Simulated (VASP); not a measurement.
Input of a VASP 6.6.1 run:

INCAR

```
SYSTEM = La
ALGO     = Fast           ! electronic algorithm
EDIFF    = 1E-6           ! SCF threshold, eV
ENCUT    = 520            ! plane-wave cutoff, eV
GGA      = PS             ! functional
ISIF     = 2              ! what is computed and relaxed
ISMEAR   = 0              ! smearing method
LASPH    = .True.         ! aspherical terms in the spheres
LCHARG   = .False.        ! write CHGCAR
LREAL    = .False.        ! projectors in reciprocal space
LWAVE    = .False.        ! write WAVECAR
NBANDS   = 30             ! bands
NELM     = 80             ! most SCF steps
PREC     = Accurate       ! precision mode
SIGMA    = 0.15           ! smearing width, eV
```

File KPOINTS:

```
k-points
0
Gamma
  12 12 4
  0 0 0
```

Contents of POSCAR:

```
La
1.0
    3.8077000000      0.0000000000      0.0000000000
   -1.9038500000      3.2975649300      0.0000000000
    0.0000000000      0.0000000000     12.5540000000
La
4
Direct
    0.0000000000      0.0000000000      0.0000000000
    0.0000000000      0.0000000000      0.5000000000
    0.3333333333      0.6666666667      0.2500000000
    0.6666666667      0.3333333333      0.7500000000
```

Potentials or basis: VASP PAW PBE potentials, release 64 (La).

Run with:

```bash
$ cat potpaw_PBE.64/La/POTCAR > POTCAR
$ mpirun -np 1 vasp_std > vasp.out
```

Problem. Estimate the band gap on the k mesh.

Solution. Zero (bands 22 and 23 overlap by 1.01 eV).

Problem. Predict the pressure.

Solution. -3.1 GPa.

Stress tensor (GPa, compression positive):
```
-2.82  0.00  0.00
 0.00 -2.82  0.00
 0.00  0.00 -3.77
```

Caveat: the cell stands under tension; the PAW data sets were made with another functional, which shifts forces and pressure a little; spin-orbit coupling is left out, which moves the levels of the heavy elements.

The PBEsol single point behind this (4 atoms in its input) needed 15 min (wall time) on one MPI rank of Intel Xeon 6975P-C (Granite Rapids). The host was shared, so the time is rough.
